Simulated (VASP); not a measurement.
**Si4Sn: single point with PBE**

Si4Sn:

```xyz
5
Lattice="-3.0869 3.0869 3.0869 3.0869 -3.0869 3.0869 3.0869 3.0869 -3.0869" Properties=species:S:1:pos:R:3 pbc="T T T"
Si    1.5442    1.5442   -1.5442
Si   -1.5442    1.5442    1.5442
Si    1.5442   -1.5442    1.5442
Si    1.5427    1.5427    1.5427
Sn    0.0000    0.0000    0.0000
```

The cell was generated, and may not be a known phase.

* Program: VASP 6.6.1
* Task: single point
* Functional: PBE
* Potentials or basis: VASP PAW PBE potentials, release 64 (Si, Sn_d)
* Cutoff: 500 eV
* k mesh: 4 × 4 × 4
* Occupations: gaussian, width 0.2 eV
* Spin: no spin polarisation
* Dipole correction: no
* Further INCAR settings: ALGO = Normal; EDIFF = 1e-06; NBANDS = 23

```
Pressure               : -0.3 GPa
Largest force          : 0.010 eV/Å
Band gap on the k mesh : zero (bands 15 and 16 overlap by 2.15 eV)
```

Forces in eV/Å, atoms in the order of the input:
```
Si  -0.006 -0.006  0.006
Si   0.006 -0.006 -0.006
Si  -0.006  0.006 -0.006
Si   0.006  0.006  0.006
Sn   0.000  0.000  0.000
```

Levels at points of the mesh, in eV from the Fermi level:
| k point | band 11 | band 12 | band 13 | band 14 | band 15 | band 16 | band 17 | band 18 | band 19 | band 20 |
| --- | --- | --- | --- | --- | --- | --- | --- | --- | --- | --- |
| (0.00, 0.00, 0.00) | -4.82 | -4.82 | -3.79 | -2.08 | -2.08 | -2.08 | 2.32 | 2.32 | 3.04 | 3.04 |
| (0.50, 0.00, 0.00) | -4.73 | -1.38 | -1.26 | -0.49 | -0.08 | 0.05 | 0.47 | 1.21 | 2.22 | 2.47 |
| (0.50, 0.50, 0.50) | -4.04 | -3.05 | -0.84 | -0.84 | -0.84 | 1.89 | 1.89 | 1.89 | 4.57 | 4.57 |

Run time: 22 s on 1 thread of Intel Xeon 8481C, on a shared host, peak memory 0.24 GiB.

Caveat: spin-orbit coupling is left out, which moves the levels of the heavy elements.
